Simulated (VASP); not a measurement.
Runs of VASP 6.6.1 on NiO. The structure is that of space group Fm-3m (No. 225), or close to it. The cells are those of the table. 

```tsv
cell	k mesh	cutoff (eV)	gap on the mesh (eV)	pressure (GPa)	moment (μB)
a = 2.903 Å, angles 60.0°, 2 atoms	8 × 8 × 8	600	none	(b)	0.78
a = 2.968 Å, angles 60.0°, 2 atoms	18 × 18 × 18	520	none	-10.0	1.49
a = 3.004 Å, angles 60.0°, 2 atoms	18 × 18 × 18	520	none	-15.0	1.62
a = 2.939 Å, angles 60.0°, 2 atoms	18 × 18 × 18	520	none	-5.7	(a)
a = 2.950 Å, angles 60.0°, 2 atoms	18 × 18 × 18	520	none	-7.4	1.39
```

Alike in all rows: task single point; level PBEsol; potentials or basis VASP PAW PBE potentials, release 64 (Ni, O); spin collinear, ferromagnetic start; smearing gaussian 0.1 eV.

Problem. Fill in the values left out.

Solution. (a) 1.33; (b) -1.1.

Caveats: the PAW data sets were made with another functional, which shifts forces and pressure a little; a cell with one magnetic atom can't hold antiferromagnetic order, which such compounds often take; semilocal functionals often make such compounds metallic where correlation or magnetic order opens a gap, which also shifts bond lengths; the cell stands under tension (at least some runs).

A gap of «none» marks levels without a gap at the run's occupations.

Time and hardware: 5 timed runs behind this (PBEsol single point; inputs of 2 atoms) took 30 s to 1.9 min of wall time each (median 1.7 min), on one MPI rank of Intel Xeon 8481C. Launch command: `mpirun -np 1 vasp_std > vasp.out`. The hosts were shared with other jobs, which can slow a run.
